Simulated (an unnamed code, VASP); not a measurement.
**Ga in VASP and in the unnamed code**

File INCAR:

```
SYSTEM = Ga
PREC = Accurate ; ENCUT = 520
EDIFF = 1E-7 ; ISMEAR = -1
SIGMA = 0.05 ; LREAL = .False.
LASPH = .True. ; NELM = 60
ALGO = Fast ; ISIF = 2
LWAVE = .False. ; LCHARG = .True.
GGA = PS ; LELF = .True.
LVHAR = .True. ; NBANDS = 34
```

KPOINTS

```
regular mesh
0
Gamma
  6 6 5
  0 0 0
```

POSCAR

```
Ga
1.0
    2.2388850000     -3.7921950000      0.0000000000
    2.2388850000      3.7921950000      0.0000000000
    0.0000000000      0.0000000000      4.5240000000
Ga
4
Direct
    0.3451000000      0.6549000000      0.4190000000
    0.1549000000      0.8451000000      0.9190000000
    0.6549000000      0.3451000000      0.5810000000
    0.8451000000      0.1549000000      0.0810000000
```

The input input.yaml:

```yaml
crystal:
  lattice:
    - [2.238885, -3.792195, 0.0]
    - [2.238885, 3.792195, 0.0]
    - [0.0, 0.0, 4.524]
  atoms:
    - { symbol: Ga, position: [0.3451, 0.6549, 0.419] }
    - { symbol: Ga, position: [0.1549, 0.8451, 0.919] }
    - { symbol: Ga, position: [0.6549, 0.3451, 0.581] }
    - { symbol: Ga, position: [0.8451, 0.1549, 0.081] }
hamiltonian:
  xc: pbesol
  pseudopotentials: { kind: paw }
kpoints:
  mp_grid: { grid: [6, 6, 5] }
scf:
  occupations: { method: fermi_dirac, width: 0.05 }
output:
  forces: true
  stress: true
  eigenvalues: true
```

Alike in both runs: task single point; functional PBEsol; k mesh 6 × 6 × 5; occupations fermi-dirac, width 0.05 eV; no spin polarisation.

|  | VASP | unnamed code |
| --- | --- | --- |
| version | VASP 6.6.1 | unnamed code |
| potentials or method | VASP PAW PBE potentials, release 64 (Ga_d) | unnamed-code PAW |
| plane-wave cutoff (eV) | 520 | 420 |
| valence electrons in the cell | 52 | 52 |

The unnamed code gave:

* gap on the k mesh at the Fermi level (eV): none
* pressure (GPa): -0.4
* traceless stress, the component that is largest in VASP (GPa): 0.79
* rms of the force components (eV/Å): 0.085

Problem. Which values does VASP return?

Solution. gap on the k mesh at the Fermi level (eV): none; pressure (GPa): -0.4; traceless stress, the component that is largest in VASP (GPa): 0.77; rms of the force components (eV/Å): 0.081.

VASP's potentials were made for PBE, not for PBEsol. Atom by atom the forces differ by 0.003 eV/Å (rms over components). A gap of «none» marks a metal or a gap that the smearing closes. The functional is the same, so the differences come from potentials, cutoffs and numerics.

Cost of the runs:

|  | VASP | unnamed code |
| --- | --- | --- |
| wall time | not given | 3.3 s |
| run on | 1 core | 2 threads |
| processor | Intel Xeon 6975P-C (Granite Rapids) | Arm Neoverse V1 |
| launch command | `mpirun -np 1 vasp_std > vasp.out` | `dft run input.yaml --threads 2 --pin off --max-ram 5632MiB --backend cpu --events-out ev --progress --plain --runs-dir out` |

Each time is that of a single run on a host shared with other jobs, which can slow it. A run may also have computed things that aren't shown. The unnamed code was a development build. These times show the scale of the cost.
